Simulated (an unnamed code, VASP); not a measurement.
# One calculation of BaCr, two programs

Contents of INCAR:

```
SYSTEM = BaCr
  ALGO = Normal
  EDIFF = 1E-6
  EDIFFG = -0.04
  ENCUT = 600
  GGA = PE
  IBRION = 2
  ISIF = 3
  ISMEAR = 0
  ISPIN = 2
  LASPH = .True.
  LCHARG = .False.
  LMAXMIX = 4
  LORBIT = 11
  LREAL = .False.
  LWAVE = .False.
  MAGMOM = 0 4.36
  NELM = 150
  NSW = 90
  PREC = Accurate
  SIGMA = 0.1
```

KPOINTS

```
k-points
0
Gamma
  6 6 6
  0 0 0
```

POSCAR

```
BaCr
1.0
    3.7013579026      0.0000000000      0.0000000000
    0.0000000000      3.7013579026      0.0000000000
    0.0000000000      0.0000000000      3.7013579026
Ba Cr
1 1
Direct
    0.0000000000      0.0000000000      0.0000000000
    0.5000000000      0.5000000000      0.5000000000
```

Input for the unnamed code:

```yaml
crystal:
  lattice:
    - [3.7013579026, 0.0, 0.0]
    - [0.0, 3.7013579026, 0.0]
    - [0.0, 0.0, 3.7013579026]
  atoms:
    - { symbol: Ba, position: [0.0, 0.0, 0.0] }
    - { symbol: Cr, position: [0.5, 0.5, 0.5], spin: 4.36 }
basis:
  ecutwfc: 420
kpoints:
  mp_grid: { grid: [6, 6, 6] }
hamiltonian:
  xc: pbe
scf:
  occupations: { method: gaussian, width: 0.1 }
  lower_state_search: "off"
output:
  forces: true
  stress: true
  eigenvalues: true
  populations: true
magnetization:
  spin_polarized: true
relax:
  adjacent_minimum: "off"
  f_tol: 0.04
  max_steps: 70
  cell: { stress_tol: 0.4 }
```

Alike in both runs: task relaxation of cell and atoms; functional PBE; k mesh 6 × 6 × 6; occupations gaussian, width 0.1 eV; collinear spin.

|  | VASP | unnamed code |
| --- | --- | --- |
| version | VASP 6.6.1 | unnamed code |
| potentials or method | VASP PAW PBE potentials, release 64 (Ba_sv, Cr_pv), cutoff 600 eV | scalar-relativistic, plane waves, PAW |
| valence electrons in the cell | 22 | 24 |

```tsv
	VASP	unnamed code	unnamed code less VASP
gap on the k mesh at the Fermi level, each at its own relaxed structure (eV)	none	none	-
net moment per atom (μB)	2.28	2.26	-0.020
size of the moment on the site where the two differ most (μB)	4.00	4.32	+0.312
relaxed volume (Å³/atom)	36.33	35.05	-1.273
relaxed length of the cell vector where the two differ most in proportion (Å)	4.173	4.123	-0.0493
```

Site moments also hang on the region over which each program counts them. A gap of «none» marks a metal or a gap that the smearing closes. VASP's potentials hold 22 valence electrons a cell and the unnamed code's 24, so a difference there can come from the potentials and not from the codes.

Neither program's run includes spin-orbit coupling. Noted on VASP's run: the volume moved by over 15 %.

How long it took:

- unnamed code: 28 s of wall time on 1 thread of an Arm Neoverse V1, started by `dft run input.yaml --threads 1 --pin off --max-ram 2560MiB --backend cpu --events-out ev --progress --plain --runs-dir out`.

Each run was timed once on a host shared with other jobs, which can slow it. The unnamed code's time covers its whole relaxation, of 7 steps. The unnamed code was a development build.
